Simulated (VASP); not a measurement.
# BaS (Fm-3m) in VASP: G0W0 quasiparticle levels with PBE

Aim: the G0W0 quasiparticle levels of BaS with PBE.

Everything below comes from runs of VASP 6.6.1. Logs are shortened: lines on timing, memory, paths and dates and some standing lists are left out, and cuts for length are marked.

### 1 The cell of the first run

The structure is cubic, space group Fm-3m (No. 225). The conventional cell has a = 6.424 Å, b = 6.424 Å, c = 6.424 Å, α = 90.00°, β = 90.00°, γ = 90.00°. Within 4.2 Å of Ba (site symmetry m-3m) lie 6 S at 3.21 Å. S (site symmetry m-3m) has 6 Ba at 3.21 Å within 4.2 Å.

### 2 G0W0 quasiparticle levels, PBE

File POSCAR:

```
BaS
1.0
    0.0000000000      3.2117958742      3.2117958742
    3.2117958742      0.0000000000      3.2117958742
    3.2117958742      3.2117958742      0.0000000000
Ba S
1 1
Direct
    0.0000000000      0.0000000000      0.0000000000
    0.5000000000      0.5000000000      0.5000000000
```

File INCAR.step1:

```
PREC     = Accurate       # precision mode
ENCUT    = 500            # plane-wave cutoff, eV
EDIFF    = 1E-8           # SCF threshold, eV
ISMEAR   = 0              # smearing method
SIGMA    = 0.01           # smearing width, eV
LREAL    = F              # projectors in reciprocal space
LASPH    = T              # aspherical terms in the spheres
NELM     = 60             # most SCF steps
ALGO     = Normal         # electronic algorithm
LWAVE    = T              # write WAVECAR
LCHARG   = F              # write CHGCAR
GGA      = PE             # functional
```

File INCAR.step2:

```
PREC     = Accurate       # precision mode
ENCUT    = 500            # plane-wave cutoff, eV
EDIFF    = 1E-8           # SCF threshold, eV
ISMEAR   = 0              # smearing method
SIGMA    = 0.01           # smearing width, eV
LREAL    = F              # projectors in reciprocal space
LASPH    = T              # aspherical terms in the spheres
NELM     = 1              # most SCF steps
ALGO     = Exact          # electronic algorithm
LWAVE    = T              # write WAVECAR
LCHARG   = F              # write CHGCAR
GGA      = PE             # functional
NBANDS   = 96             # bands
LOPTICS  = T              # frequency-dependent dielectric function
ISTART   = 1
```

File INCAR.step3:

```
PREC     = Accurate       # precision mode
ENCUT    = 500            # plane-wave cutoff, eV
EDIFF    = 1E-8           # SCF threshold, eV
ISMEAR   = 0              # smearing method
SIGMA    = 0.01           # smearing width, eV
LREAL    = F              # projectors in reciprocal space
LASPH    = T              # aspherical terms in the spheres
ALGO     = EVGW0          # electronic algorithm
LWAVE    = F              # write WAVECAR
LCHARG   = F              # write CHGCAR
GGA      = PE             # functional
NELMGW   = 1            
NBANDS   = 96             # bands
ENCUTGW  = 150.0          # cutoff of the response function
NOMEGA   = 96             # frequency points
PRECFOCK = Fast         
ISTART   = 1            
NBANDSGW = 16           
OMEGAMAX = 20
```

File KPOINTS:

```
Automatic mesh
0
Gamma
  4 4 4
```

Potentials or basis: VASP PAW PBE potentials, release 64 (Ba_sv_GW, S_GW).

The run is started by

```
$ cat potpaw_PBE.64/Ba_sv_GW/POTCAR potpaw_PBE.64/S_GW/POTCAR > POTCAR
$ cp INCAR.step1 INCAR
$ mpirun -np 1 vasp_std > vasp.out
$ cp INCAR.step2 INCAR
$ mpirun -np 1 vasp_std > vasp.out
$ cp INCAR.step3 INCAR
$ mpirun -np 1 vasp_std > vasp.out
```

OUTCAR:

```text
PREC = Accurate
   ENCUT = 500
   EDIFF = 1E-8
   ISMEAR = 0
   LREAL = F
   LASPH = T
   GGA = PE
   NELMGW = 1
   ENCUTGW = 150.0
   PRECFOCK = Fast
   ISTART = 1

 ion  position               nearest neighbor table
   1  0.000  0.000  0.000-
   2  0.500  0.500  0.500-

  LATTYP: Found a face centered cubic cell.
 ALAT       =     6.4235917484

  Lattice vectors:

 A1 = (   0.0000000000,   3.2117958742,   3.2117958742)
 A2 = (   3.2117958742,   0.0000000000,   3.2117958742)
 A3 = (   3.2117958742,   3.2117958742,   0.0000000000)

Analysis of symmetry for initial positions (statically):
=====================================================================
 Subroutine PRICEL returns:
 Original cell was already a primitive cell.

 Routine SETGRP: Setting up the symmetry group for a
 face centered cubic supercell.

 Subroutine GETGRP returns: Found 48 space group operations
 (whereof 48 operations were pure point group operations)
 out of a pool of 48 trial point group operations.

The static configuration has the point symmetry O_h .

Analysis of symmetry for dynamics (positions and initial velocities):
=====================================================================
 Subroutine PRICEL returns:
 Original cell was already a primitive cell.

 Routine SETGRP: Setting up the symmetry group for a
 face centered cubic supercell.

 Subroutine GETGRP returns: Found 48 space group operations
 (whereof 48 operations were pure point group operations)
 out of a pool of 48 trial point group operations.

The dynamic configuration has the point symmetry O_h .

 Subroutine INISYM returns: Found 48 space group operations
 (whereof 48 operations are pure point group operations),
 and found     1 'primitive' translations

----------------------------------------------------------------------------------------

                                     Primitive cell

  volume of cell :      66.2634

  direct lattice vectors                    reciprocal lattice vectors
     0.000000000  3.211795874  3.211795874    -0.155676145  0.155676145  0.155676145
     3.211795874  0.000000000  3.211795874     0.155676145 -0.155676145  0.155676145
     3.211795874  3.211795874  0.000000000     0.155676145  0.155676145 -0.155676145

  length of vectors
     4.542165285  4.542165285  4.542165285     0.269638993  0.269638993  0.269638993

  position of ions in fractional coordinates (direct lattice)
     0.000000000  0.000000000  0.000000000
     0.500000000  0.500000000  0.500000000

  ion indices of the primitive-cell ions
   primitive index   ion index
                 1           1
                 2           2

----------------------------------------------------------------------------------------

 KPOINTS: Automatic mesh

Automatic generation of k-mesh.
 Grid dimensions read from file:
 generate k-points for:    4    4    4

 Generating k-lattice:

  Cartesian coordinates                     Fractional coordinates (reciprocal lattice)
    -0.038919036  0.038919036  0.038919036     0.250000000  0.000000000  0.000000000
     0.038919036 -0.038919036  0.038919036     0.000000000  0.250000000  0.000000000
     0.038919036  0.038919036 -0.038919036     0.000000000  0.000000000  0.250000000

  Length of vectors
     0.067409748  0.067409748  0.067409748

  Shift w.r.t. Gamma in fractional coordinates (k-lattice)
     0.000000000  0.000000000  0.000000000

 Subroutine IBZKPT returns following result:
 ===========================================

 Found      8 irreducible k-points:

 Following reciprocal coordinates:
            Coordinates               Weight
  0.000000  0.000000  0.000000      1.000000
  0.250000  0.000000  0.000000      8.000000
  0.500000  0.000000  0.000000      4.000000
  0.250000  0.250000  0.000000      6.000000
  0.500000  0.250000  0.000000     24.000000
 -0.250000  0.250000  0.000000     12.000000
  0.500000  0.500000  0.000000      3.000000
 -0.250000  0.500000  0.250000      6.000000
   k-points           NKPTS =      8   k-points in BZ     NKDIM =     64   number of bands    NBANDS=     96
   number of dos      NEDOS =    301   number of ions     NIONS =      2
   total plane-waves  NPLWV =  46656
   dimension x,y,z NGX =    36 NGY =   36 NGZ =   36
   dimension x,y,z NGXF=    72 NGYF=   72 NGZF=   72
   ions per type =               1   1
   NGX,Y,Z   is equivalent  to a cutoff of  13.18, 13.18, 13.18 a.u.
   NGXF,Y,Z  is equivalent  to a cutoff of  26.35, 26.35, 26.35 a.u.
 SYSTEM =  unknown system
   PREC   = accura    normal or accurate (medium, high low for compatibility)
   ISTART =      1    job   : 0-new  1-cont  2-samecut
   ICHARG =      0    charge: 1-file 2-atom 10-const
   ISPIN  =      1    spin polarized calculation?
   LNONCOLLINEAR =      F non collinear calculations
   LSORBIT =      F    spin-orbit coupling
   LASPH  =      T    aspherical Exc in radial PAW
   ENCUT  =  500.0 eV  36.75 Ry    6.06 a.u.   8.28  8.28  8.28*2*pi/ulx,y,z
   NELM   =     60;   NELMIN=  2; NELMDL=  0     # of ELM steps
   EDIFF  = 0.1E-07   stopping-criterion for ELM
   LREAL  =      F    real-space projection
   EDIFFG = 0.1E-06   stopping-criterion for IOM
   NSW    =      0    number of steps for IOM
   IBRION =     -1    ionic relax: 0-MD 1-quasi-New 2-CG
   NFREE  =      0    steps in history (QN), initial steepest desc. (CG)
   ISIF   =      0    stress and relaxation
   ISYM   =      3    0-nonsym 1-usesym 2-fastsym
   POTIM  = 0.5000    time-step for ionic-motion
   TEBEG  =    0.0;   TEEND  =   0.0 temperature during run
   PSTRESS=    0.0 pullay stress
   NELECT =      16.0000    total number of electrons
   NUPDOWN=      -1.0000    fix difference up-down
   EMIN   =  10.00;   EMAX   =-10.00  energy-range for DOS
   EFERMI =   0.00;   METHOD = LEGACY
   ISMEAR =     0;   SIGMA  =   0.01  broadening in eV -4-tet -1-fermi 0-gaus
   EFERMI_NEDOS =   21; number of points for ismear=-14 and -15
   IALGO  =     38    algorithm
   IMIX   =      4    mixing-type and parameters
     AMIX     =   0.40;   BMIX     =  1.00
     AMIX_MAG =   1.60;   BMIX_MAG =  1.00
  volume/ion in A,a.u.               =      33.13       223.58
  Fermi-wavevector in a.u.,A,eV,Ry     =   1.019429  1.926441 14.139651  1.039235
  Thomas-Fermi vector in A             =   2.152942
   LORBIT       =      0    0 simple, 1 ext, 2 COOP (PROOUT), +10 PAW based schemes
   GGA     = PE    functional components
   LHFCALC =     T    Hartree Fock is set to
   PRECFOCK=fast      Normal, Fast or Accurate (Low or Medium for compatibility)
   ENCUT4O =  -1.0   cutoff for four orbital integrals eV
   NKREDX  =     1    reduce k-point grid by
   NKREDY  =     1    reduce k-point grid by
   NKREDZ  =     1    reduce k-point grid by
   AEXX    =    1.0000 exact exchange contribution
   HFSCREEN=    0.0000 screening length (either q_TF or 0.3 A-1)
   HFSCREENC=   0.0000 screening length for correlation (either q_TF or 0.3 A-1)
   ENCUTFOCK=  -1.0 apply spherical cutoff to Coloumb kernel
   IVDW    =     0    specifies the selected vdW correction
   LEPSILON=     F    determine dielectric tensor
   LRPA    =     F    only Hartree local field effects (RPA)
   LRPAFORCE           =     F    calculate RPA forces
   ENCUTGW             = 150.0    cutoff for response function in eV
   ENCUTGWSOFT         = 120.0    soft cutoff for Coulomb kernel in GW response function in eV
   ENCUTLF             =  -1.0    cutoff for local field effects
   NELMGW              =     1    number of iterations in solving QP/BSE equation
   NELMHF              =     1    number of iterations in the inner HF iteration
   NKREDLFX            =     1    NKREDLFY  =   1   NKREDLFZ  =   1
 non-spin polarized calculation
 Gauss-broadening in eV      SIGMA  =   0.01
  energy-cutoff  :      500.00
  volume of cell :       66.26
 maximum number of plane-waves:      1700
 NGX is ok and might be reduce to    36
  NGX = 18; NGY = 18; NGZ = 18
   NGX = 17   NGY = 17   NGZ = 17
 maximum number of plane-waves:       290

 QP shifts <psi_nk| G(iteration)W_0 |psi_nk>: iteration 1
 for sc-GW calculations column KS-energies equals QP-energies in previous step
 and V_xc(KS)=  KS-energies - (<T + V_ion + V_H > + <T+V_H+V_ion>^1  + <V_x>^1)

 k-point   1 :       0.0000    0.0000    0.0000
  band No.  KS-energies  QP-energies   sigma(KS)   V_xc(KS)     V^pw_x(r,r')   Z            occupation Imag(sigma)

      1     -23.0963     -23.6105     -16.0271     -15.1533     -24.3933       0.5884       2.0000       0.9864
      2      -8.1582      -9.4465     -15.6065     -13.9336     -19.0189       0.7701       2.0000       0.1813
      3      -8.1582      -9.4465     -15.6065     -13.9336     -19.0189       0.7701       2.0000       0.1813
      4      -8.1582      -9.4465     -15.6065     -13.9336     -19.0189       0.7701       2.0000       0.1813
      5      -7.3574      -8.0127     -14.2819     -13.3349     -21.0095       0.6920       2.0000       1.0385
      6       2.9107       2.1968     -13.5515     -12.5997     -15.6317       0.7501       2.0000       0.0545
[... 8 lines left out ...]
     15      10.3562      11.9126      -6.6988      -8.7147      -1.7908       0.7720       0.0000      -0.1771
     16      12.8222      17.4689      -8.3976     -14.8084      -2.1958       0.7248       0.0000      -0.1263

 k-point   2 :       0.2500    0.0000    0.0000
  band No.  KS-energies  QP-energies   sigma(KS)   V_xc(KS)     V^pw_x(r,r')   Z            occupation Imag(sigma)

      1     -23.0758     -23.5817     -16.0312     -15.1758     -24.4022       0.5914       2.0000       0.9794
      2      -8.8476      -9.8828     -14.8101     -13.2998     -19.4847       0.6855       2.0000       0.3901
      3      -8.1766      -9.4657     -15.5853     -13.9097     -18.9872       0.7693       2.0000       0.1754
      4      -8.1766      -9.4657     -15.5853     -13.9097     -18.9872       0.7693       2.0000       0.1754
      5      -6.6244      -7.3650     -15.0382     -14.0173     -20.5456       0.7255       2.0000       0.7307
      6       1.8326       1.0052     -12.3557     -11.2330     -14.5103       0.7370       2.0000       0.0659
[... 8 lines left out ...]
     15      11.6351      14.4286      -7.7763     -11.4631      -2.3674       0.7577       0.0000      -0.1758
     16      12.3676      16.2015      -8.4411     -13.6035      -2.6324       0.7427       0.0000      -0.1407

 k-point   3 :       0.5000    0.0000    0.0000
  band No.  KS-energies  QP-energies   sigma(KS)   V_xc(KS)     V^pw_x(r,r')   Z            occupation Imag(sigma)

      1     -23.0552     -23.5551     -16.0351     -15.1985     -24.4112       0.5976       2.0000       0.9730
      2      -9.2397     -10.1839     -14.5288     -13.0699     -19.5017       0.6472       2.0000       0.3917
      3      -8.1947      -9.4840     -15.5672     -13.8865     -18.9563       0.7671       2.0000       0.1686
      4      -8.1947      -9.4840     -15.5672     -13.8865     -18.9563       0.7671       2.0000       0.1686
      5      -6.1836      -6.8836     -15.2847     -14.3104     -20.5364       0.7185       2.0000       0.6484
      6       1.0873       0.1821     -11.8664     -10.6217     -14.2727       0.7272       2.0000       0.0883
[... 74 lines left out ...]
      1     -23.0430     -23.5512     -16.0520     -15.2118     -24.4174       0.6048       2.0000       0.9861
      2      -8.6150      -9.9547     -15.1631     -13.4000     -18.7580       0.7599       2.0000       0.2581
      3      -8.3388      -9.6534     -15.4420     -13.7339     -18.9229       0.7696       2.0000       0.2099
      4      -8.3388      -9.6534     -15.4420     -13.7339     -18.9229       0.7696       2.0000       0.2099
      5      -7.2668      -7.8864     -14.3674     -13.4738     -21.1077       0.6934       2.0000       1.0308
      6       2.4410       1.6229     -13.2236     -12.1273     -15.4432       0.7462       2.0000       0.0591
[... 8 lines left out ...]
     15      10.7691      12.1533      -7.9232      -9.7621      -3.1108       0.7527       0.0000      -0.1854
     16      11.9618      15.6899      -8.0678     -13.0576      -2.2504       0.7471       0.0000      -0.1387

 k-point   8 :      -0.2500    0.5000    0.2500
  band No.  KS-energies  QP-energies   sigma(KS)   V_xc(KS)     V^pw_x(r,r')   Z            occupation Imag(sigma)

      1     -23.0426     -23.5480     -16.0482     -15.2124     -24.4174       0.6047       2.0000       0.9817
      2      -8.6603      -9.7465     -14.9969     -13.4544     -19.4334       0.7042       2.0000       0.3606
      3      -8.4795      -9.8042     -15.2951     -13.5590     -18.8310       0.7630       2.0000       0.2345
      4      -8.4795      -9.8042     -15.2951     -13.5590     -18.8310       0.7630       2.0000       0.2345
      5      -6.7602      -7.4794     -14.9413     -13.9532     -20.6570       0.7278       2.0000       0.7805
      6       1.8762       1.0620     -12.8036     -11.6949     -15.1082       0.7344       2.0000       0.0690
[... 8 lines left out ...]
     15      11.8495      14.9965      -8.0578     -12.2468      -2.4655       0.7512       0.0000      -0.1638
     16      12.1504      14.0735      -9.6453     -12.2532      -4.6338       0.7374       0.0000      -0.1711
```

Run time: 3 min. Hardware: 1 thread of Intel Xeon 6975P-C (Granite Rapids), shared host; peak memory 0.83 GiB.

What came out:

```
Quasiparticle gap                                   : 3.38 eV
Least direct quasiparticle gap                      : 3.53 eV
Band gap of the starting levels on the mesh         : 2.23 eV
Least direct gap of the starting levels on the mesh : 2.34 eV
```

Caveat: the k points lie up to 0.42 Å⁻¹ apart; bands, screening cutoff and mesh are small and nothing is extrapolated, so the quasiparticle values aren't converged; spin-orbit coupling is left out, which moves the levels of the heavy elements.
